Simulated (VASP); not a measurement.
A run of VASP 6.6.1:

The input POSCAR:

```
BaO
1.0
    0.0000000000      2.7500000000      2.7500000000
    2.7500000000      0.0000000000      2.7500000000
    2.7500000000      2.7500000000      0.0000000000
Ba O
1 1
Direct
    0.0000000000      0.0000000000      0.0000000000
    0.5000000000      0.5000000000      0.5000000000
```

File INCAR.step1:

```
SYSTEM = BaO
ALGO = Normal
EDIFF = 1E-5
ENCUT = 660
GGA = PE
GGA_COMPAT = .FALSE.
ISMEAR = 0
LASPH = .TRUE.
LCHARG = .FALSE.
LREAL = .FALSE.
LWAVE = .TRUE.
NBANDS = 15
NELM = 120
PREC = Accurate
SIGMA = 0.01
```

File INCAR.step2:

```
SYSTEM = BaO
ALGO = Normal
EDIFF = 1E-6
ENCUT = 660
GGA_COMPAT = .FALSE.
ISIF = 2
ISMEAR = 0
ISTART = 1
LASPH = .TRUE.
LCHARG = .FALSE.
LMIXTAU = .TRUE.
LREAL = .FALSE.
LWAVE = .FALSE.
METAGGA = R2SCAN
NBANDS = 15
NELM = 120
PREC = Accurate
SIGMA = 0.01
```

File KPOINTS:

```
k-points
0
G
  8 8 8
  0 0 0
```

Potentials or basis: VASP PAW PBE potentials, release 64 (Ba_sv, O).

Run with:

```bash
$ cat potpaw_PBE.64/Ba_sv/POTCAR potpaw_PBE.64/O/POTCAR > POTCAR
$ cp INCAR.step1 INCAR
$ mpirun -np 1 vasp_std > vasp.out
$ cp INCAR.step2 INCAR
$ mpirun -np 1 vasp_std > vasp.out
```

Hardware: 1 thread of AMD EPYC 7R43 64-Core Processor (Zen 3), with other jobs on the host.

Estimate the wall time of this run.

Wall time 2.3 min on 1 thread of AMD EPYC 7R43 64-Core Processor (Zen 3), on a shared host, peak memory 0.18 GiB. Counts: k points 29.
